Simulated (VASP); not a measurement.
Runs of VASP 6.6.1 on ZrH. The structure is that of space group P4_2/mmc (No. 131), or close to it. The cells are those of the table. 

```csv
task,cell,cutoff (eV),gap on the mesh (eV),pressure (GPa)
electric field gradients,"a = 3.308, b = 3.308, c = 4.948 Å, 4 atoms",400,none,(a)
electric field gradients,"a = 3.178, b = 3.178, c = 4.948 Å, 4 atoms",400,none,(b)
single point,"a = 3.308, b = 3.308, c = 4.948 Å, 4 atoms",500,none,-6.6
single point,"a = 3.178, b = 3.178, c = 4.948 Å, 4 atoms",500,none,2.2
electric field gradients,"a = 3.243, b = 3.243, c = 4.948 Å, angles 89.4°, 4 atoms",400,none,-2.9
electric field gradients,"a = 3.243, b = 3.243, c = 5.047 Å, 4 atoms",400,none,-5.2
single point,"a = 3.210, b = 3.210, c = 4.948 Å, 4 atoms",500,none,-0.3
single point,"a = 3.243, b = 3.243, c = 4.849 Å, 4 atoms",500,none,0.0
single point,"a = 3.243, b = 3.243, c = 5.047 Å, 4 atoms",500,none,-4.9
```

Alike in all rows: level PBEsol; potentials or basis VASP PAW PBE potentials, release 64 (Zr_sv, H); no spin polarisation; k mesh 9 × 9 × 6; smearing fermi-dirac 0.02 eV.

Task: Fill in the values left out.

Result: (a) -6.9; (b) 1.8.

Caveats: the PAW data sets were made with another functional, which shifts forces and pressure a little; the cell stands under tension (at least some runs).

A k mesh can miss the band edges, and the runs leave out spin-orbit coupling on Zr.

A gap of «none» marks levels without a gap at the run's occupations.

Time and hardware: 9 timed runs behind this (inputs of 4 atoms) needed 22 to 79 s of wall time each (median 36 s), on one MPI rank of various Intel Xeon processors. Launch command: `mpirun -np 1 vasp_std > vasp.out`. The hosts were shared, so the times are rough.
